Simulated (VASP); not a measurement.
ZrH6, 14 atoms in the cell. Symmetry: R-3c, No. 167, trigonal system. Conventional cell: a = 4.807 Å, b = 4.807 Å, c = 13.468 Å, α = 90.00°, β = 90.00°, γ = 120.00°. Zr (site symmetry -3) has 12 H at 2.09 to 2.11 Å within 2.8 Å. Within 1.3 Å of H (site symmetry 1) lie 1 H at 0.99 Å. The cell was generated, and may not be a known phase.

```yaml
Program: VASP 6.6.1
Task: single point
Functional: PBE
Potentials_or_basis: VASP PAW PBE potentials, release 64 (Zr_sv, H)
Cutoff: 520 eV
k_mesh: 12 × 12 × 12
Occupations: gaussian, width 0.1 eV
Spin: no spin polarisation
Dipole_correction: no
Further_INCAR_settings: ALGO = Normal; EDIFF = 1e-06; NBANDS = 31
```

Potentials or basis: VASP PAW PBE potentials, release 64 (Zr_sv, H).

Command:

```console
$ cat potpaw_PBE.64/Zr_sv/POTCAR potpaw_PBE.64/H/POTCAR > POTCAR
$ mpirun -np 1 vasp_std > vasp.out
```

Hardware: 1 thread of Intel(R) Xeon(R) Platinum 8488C (Sapphire Rapids) (shared host).

Estimate the wall time of this run.

Wall time 8.3 min on 1 thread of Intel(R) Xeon(R) Platinum 8488C (Sapphire Rapids), with other jobs on the host, peak memory 0.54 GiB. Counts: scf iterations 13, k points 189.
